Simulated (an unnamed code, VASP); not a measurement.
Two plane-wave programs on Cr3O2

File INCAR:

```
SYSTEM = Cr3O2
PREC = Accurate ; ENCUT = 520
EDIFF = 1E-6 ; ISMEAR = 0
SIGMA = 0.1 ; LREAL = .False.
LASPH = .True. ; NELM = 150
ALGO = Normal ; ISIF = 2
LWAVE = .False. ; LCHARG = .False.
ISPIN = 2 ; MAGMOM = 3 3 3 0 0
LORBIT = 11 ; LMAXMIX = 4
GGA = PE ; NBANDS = 36
```

The input KPOINTS:

```
regular mesh
0
Gamma
  6 6 4
  0 0 0
```

POSCAR

```
Cr3O2
1.0
    3.3164147137      0.0000000000      0.0000000000
   -1.6582073569      2.8720993916      0.0000000000
    0.0000000000      0.0000000000      5.1598025876
Cr O
3 2
Direct
    0.0000000000      0.0000000000      0.0000000000
    0.3333333333      0.6666666667      0.6450000000
    0.6666666667      0.3333333333      0.3550000000
    0.3333333333      0.6666666667      0.2450000000
    0.6666666667      0.3333333333      0.7550000000
```

Input for the unnamed code:

```yaml
crystal:
  lattice:
    - [3.3164147137, 0.0, 0.0]
    - [-1.6582073569, 2.8720993916, 0.0]
    - [0.0, 0.0, 5.1598025876]
  atoms:
    - { symbol: Cr, position: [0.0, 0.0, 0.0], spin: 3.0 }
    - { symbol: Cr, position: [0.3333333333, 0.6666666667, 0.645], spin: 3.0 }
    - { symbol: Cr, position: [0.6666666667, 0.3333333333, 0.355], spin: 3.0 }
    - { symbol: O, position: [0.3333333333, 0.6666666667, 0.245] }
    - { symbol: O, position: [0.6666666667, 0.3333333333, 0.755] }
basis:
  ecutwfc: 420
kpoints:
  mp_grid: { grid: [6, 6, 4] }
hamiltonian:
  xc: pbe
scf:
  occupations: { method: gaussian, width: 0.1 }
  lower_state_search: "off"
output:
  forces: true
  stress: true
  eigenvalues: true
  populations: true
magnetization:
  spin_polarized: true
```

Alike in both runs: task single point; functional PBE; k mesh 6 × 6 × 4; occupations gaussian, width 0.1 eV; collinear spin.

|  | VASP | unnamed code |
| --- | --- | --- |
| version | VASP 6.6.1 | unnamed code |
| potentials or method | VASP PAW PBE potentials, release 64 (Cr_pv, O) | scalar-relativistic, plane waves, PAW |
| plane-wave cutoff (eV) | 520 | 420 |
| valence electrons in the cell | 48 | 54 |

```csv
,VASP,unnamed code,unnamed code less VASP
gap on the k mesh at the Fermi level (eV),none,none,-
pressure (GPa),4.2,11.6,+7.41
"traceless stress, the component that is largest in VASP (GPa)",7.79,8.76,+0.972
rms of the force components (eV/Å),0.358,0.118,-0.2395
net moment per atom (μB),0.41,0.18,-0.225
size of the moment on the site where the two differ most (μB),0.20,2.86,+2.663
```

The net moments are unlike, so the other rows may belong to different states. Site moments also hang on the region over which each program counts them. Atom by atom the forces differ by 0.253 eV/Å (rms over components). A gap of «none» marks a metal or a gap that the smearing closes. VASP's potentials hold 48 valence electrons a cell and the unnamed code's 54, so a difference there can come from the potentials and not from the codes. The unnamed code's warnings: seeded moment not kept.

The k mesh is coarse, so the values compare programs but aren't converged.

Cost of the runs:

- unnamed code: 15 s of wall time on 1 thread of an Arm Neoverse V1, started by `dft run input.yaml --threads 1 --pin off --max-ram 2560MiB --backend cpu --events-out ev --progress --plain --runs-dir out`.

Each run was timed once on a shared host, so it is rough. A run may also have computed things that aren't shown. The unnamed code was a development build.
